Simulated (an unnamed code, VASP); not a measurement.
# BN: VASP beside the unnamed code

```
B N
1.0
     0.02143    1.78449    1.78449
     1.78449    0.02143    1.78449
     1.78449    1.78449    0.02143
B N
1 1
Cartesian
  0.0008 0.0008 0.0008
  0.8968 0.8968 0.8968
```

Change from the starting cell: strained cell.

Alike in both runs: functional LDA; k mesh 9 × 9 × 9; occupations gaussian, width 0.02 eV; no spin polarisation.

The unnamed code relaxed the structure, and its values are those at the end. VASP's run is a single point on that final structure, the one shown.

```csv
,VASP,unnamed code
version,VASP 6.6.1,unnamed code
potentials or method,"VASP PAW LDA potentials, release 64 (B, N), cutoff 600 eV","scalar-relativistic, plane waves, PAW"
valence electrons in the cell,8,8
```

VASP gave:

| Property | Result |
| --- | --- |
| gap on the k mesh at the Fermi level (eV) | 4.52 |
| least direct gap on the mesh (eV) | 8.53 |
| pressure (GPa) | 12.8 |

Problem. What did the unnamed code give for the same quantities?

Solution. gap on the k mesh at the Fermi level (eV): 4.53; least direct gap on the mesh (eV): 8.53; pressure (GPa): 11.7.

LDA's correlation is that of Perdew and Zunger in VASP and of Perdew and Wang (1992) in the unnamed code. The unnamed code's warnings: stress scf threshold loose.

Cost of the runs:

|  | VASP | unnamed code |
| --- | --- | --- |
| wall time | not given | 0.9 s |
| run on | 1 core | 4 threads |
| processor | Intel Xeon 8259CL | Intel Xeon 6975P-C (Granite Rapids) |
| launch command | `mpirun -np 1 vasp_std > vasp.out` | `dft run input.yaml --threads 4 --pin off --max-ram 10240MiB --backend cpu --events-out ev --progress --plain --runs-dir out` |

Each time is that of a single run on a host shared with other jobs, which can slow it. The unnamed code's time covers its whole relaxation, of 4 steps. The unnamed code was a development build.
